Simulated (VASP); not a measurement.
A run of VASP 6.6.1 is set up as follows.

INCAR

```
SYSTEM = BiAs
ALGO = Normal
EDIFF = 1E-7
EDIFFG = -0.08
ENCUT = 500
GGA = PE
GGA_COMPAT = .False.
IBRION = 2
ISIF = 3
ISMEAR = 0
LASPH = .True.
LCHARG = .False.
LREAL = .False.
LWAVE = .False.
NELM = 120
NELMIN = 4
NSW = 36
PREC = Accurate
SIGMA = 0.2
```

File KPOINTS:

```
k-points
0
Gamma
  7 7 4
  0 0 0
```

Contents of POSCAR:

```
BiAs
1.0
    3.4031131000      0.0000000000      0.0000000000
   -1.7015565500      2.9471823900      0.0000000000
    0.0000000000      0.0000000000      5.3664905800
Bi As
1 1
Direct
    0.3333333300      0.6666666700      0.0000000000
    0.6666666700      0.3333333300      0.5000000000
```

Potentials or basis: VASP PAW PBE potentials, release 64 (Bi_d, As).

The run is started by

```console
$ cat potpaw_PBE.64/Bi_d/POTCAR potpaw_PBE.64/As/POTCAR > POTCAR
$ mpirun -np 1 vasp_std > vasp.out
```

Question: What does it give for the relaxed volume?

Answer: 25.70 Å³/atom.

Question: What does it give for the relaxed cell?

Answer: a = 3.390 Å, b = 3.390 Å, c = 5.164 Å, α = 90.00°, β = 90.00°, γ = 120.00°.

Stress tensor (GPa, compression positive):
```
 0.50  0.00  0.00
 0.00  0.50  0.00
 0.00  0.00 -0.38
```

Run time: the PBE cell relaxation behind this (2 atoms in its input) took 79 s on one MPI rank of Intel Xeon (Emerald Rapids). The host was shared, so the time is rough.
